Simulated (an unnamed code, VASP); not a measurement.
**One calculation of Si, two programs**

```
Si
1.0
    -3.83191    0.00000    0.00000
     0.00000    0.00000   -6.34182
     0.00000   -6.63706    0.00000
Si
8
Direct
  0.45433 0.93691 0.16667
  0.04567 0.93691 0.66667
  0.95433 0.43691 0.33333
  0.54567 0.43691 0.83333
  0.54567 0.56309 0.16667
  0.95433 0.56309 0.66667
  0.04567 0.06309 0.33333
  0.45433 0.06309 0.83333
```

Change from the starting cell: mode 18 (488.1 1/cm) frozen in, largest displacement +0.175 Å.

Alike in both runs: task single point; functional r2SCAN; k mesh 8 × 4 × 4; occupations gaussian, width 0.05 eV; no spin polarisation.

|  | VASP | unnamed code |
| --- | --- | --- |
| version | VASP 6.6.1 | unnamed code |
| potentials or method | VASP PAW PBE potentials, release 64 (Si) | scalar-relativistic, plane waves, PAW |
| plane-wave cutoff (eV) | 550 | 500 |
| valence electrons in the cell | 32 | 32 |

|  | VASP | unnamed code | unnamed code less VASP |
| --- | --- | --- | --- |
| pressure (GPa) | 5.3 | 5.5 | +0.26 |
| traceless stress, the component that is largest in VASP (GPa) | -4.61 | -4.62 | -0.009 |
| rms of the force components (eV/Å) | 2.828 | 2.839 | +0.0111 |

VASP's potentials were made for PBE, not for r2SCAN. Atom by atom the forces differ by 0.012 eV/Å (rms over components).

Run times:

- unnamed code: 7.3 s of wall time on 2 threads of an Intel Xeon 6975P-C (Granite Rapids), started by `dft run input.yaml --threads 2 --pin off --max-ram 5120MiB --backend cpu --events-out ev --progress --plain --runs-dir out`.

Each time is that of a single run on a host shared with other jobs, which can slow it. A time includes anything else that the run computed. The unnamed code was a development build. These times show the scale of the cost.
